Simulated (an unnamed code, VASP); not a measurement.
## One calculation of SnO2, two programs

File POSCAR:

```
SnO2
1.0
    4.7880040000      0.0000000000      0.0000000000
    0.0000000000      4.8665820000      0.0000000000
    0.0000000000      0.0000000000      3.2408980000
Sn O
2 4
Direct
    0.5000000000      0.5000000000      0.5000000000
    0.0000000000      0.0000000000      0.0000000000
    0.3041715946      0.3089045848      0.0000000000
    0.8041715946      0.1910954152      0.5000000000
    0.1958284054      0.8089045848      0.5000000000
    0.6958284054      0.6910954152      0.0000000000
```

The input INCAR.step1:

```
SYSTEM = SnO2
ALGO = Normal ; EDIFF = 1E-4
ENCUT = 520 ; GGA = PE
ISMEAR = -1 ; LASPH = .TRUE.
LCHARG = .FALSE. ; LREAL = .FALSE.
LWAVE = .TRUE. ; NBANDS = 35
NELM = 60 ; PREC = Accurate
SIGMA = 0.01
```

File INCAR.step2:

```
SYSTEM = SnO2
ALGO = Normal ; EDIFF = 1E-8
ENCUT = 520 ; ISIF = 2
ISMEAR = -1 ; ISTART = 1
LASPH = .TRUE. ; LCHARG = .FALSE.
LEFG = .TRUE. ; LMIXTAU = .TRUE.
LREAL = .FALSE. ; LWAVE = .FALSE.
METAGGA = R2SCAN ; NBANDS = 35
NELM = 60 ; PREC = Accurate
SIGMA = 0.01
```

The input KPOINTS:

```
k-points
0
G
  7 7 10
  0 0 0
```

Input for the unnamed code:

```yaml
crystal:
  lattice:
    - [4.788004, 0.0, 0.0]
    - [0.0, 4.866582, 0.0]
    - [0.0, 0.0, 3.240898]
  atoms:
    - { symbol: Sn, position: [0.5, 0.5, 0.5] }
    - { symbol: Sn, position: [0.0, 0.0, 0.0] }
    - { symbol: O, position: [0.3041715946, 0.3089045848, 0.0] }
    - { symbol: O, position: [0.8041715946, 0.1910954152, 0.5] }
    - { symbol: O, position: [0.1958284054, 0.8089045848, 0.5] }
    - { symbol: O, position: [0.6958284054, 0.6910954152, 0.0] }
kpoints:
  mp_grid: { grid: [7, 7, 10] }
scf:
  occupations: { method: fermi_dirac, width: 0.01 }
hamiltonian:
  xc: r2scan
  pseudopotentials: { kind: paw }
output:
  forces: true
  stress: true
  populations: true
  efg:
    quadrupole_moments_barn: { Sn: -0.132, O: -0.02558 }
    contact_densities: true
```

Alike in both runs: task electric field gradients; functional r2SCAN; k mesh 7 × 7 × 10; occupations fermi-dirac, width 0.01 eV; no spin polarisation.

|  | VASP | unnamed code |
| --- | --- | --- |
| version | VASP 6.6.1 | unnamed code |
| potentials or method | VASP PAW PBE potentials, release 64 (Sn_d, O) | plane-wave PAW, scalar-relativistic |
| plane-wave cutoff (eV) | 520 | 500 |
| valence electrons in the cell | 52 | 52 |

The unnamed code gave:

* gap on the k mesh at the Fermi level (eV): 1.32
* pressure (GPa): -7.8
* traceless stress, the component that is largest in VASP (GPa): 1.28
* rms of the force components (eV/Å): 0.022
* size of Vzz on the site where it differs most (V/Å²): 50.3

What did VASP give for the same quantities?

gap on the k mesh at the Fermi level (eV): 1.34; pressure (GPa): -6.9; traceless stress, the component that is largest in VASP (GPa): 1.12; rms of the force components (eV/Å): 0.009; size of Vzz on the site where it differs most (V/Å²): 53.3.

VASP's potentials were made for PBE, not for r2SCAN. Atom by atom the forces differ by 0.013 eV/Å (rms over components). With one functional, cell and mesh, what is left measures potentials, basis and numerics.

Cost of the runs:

|  | unnamed code | VASP |
| --- | --- | --- |
| wall time | 71 s | not given |
| run on | 1 thread | 1 core |
| processor | Arm Neoverse N1 | virtual AMD Turin |
| launch command | `dft run input.yaml --threads 1 --pin off --max-ram 3072MiB --backend cpu --events-out ev --progress --plain --runs-dir out` | `mpirun -np 1 vasp_std > vasp.out` |

Each run was timed once on a shared host, so it is rough. A run may also have computed things that aren't shown. The unnamed code was a development build.
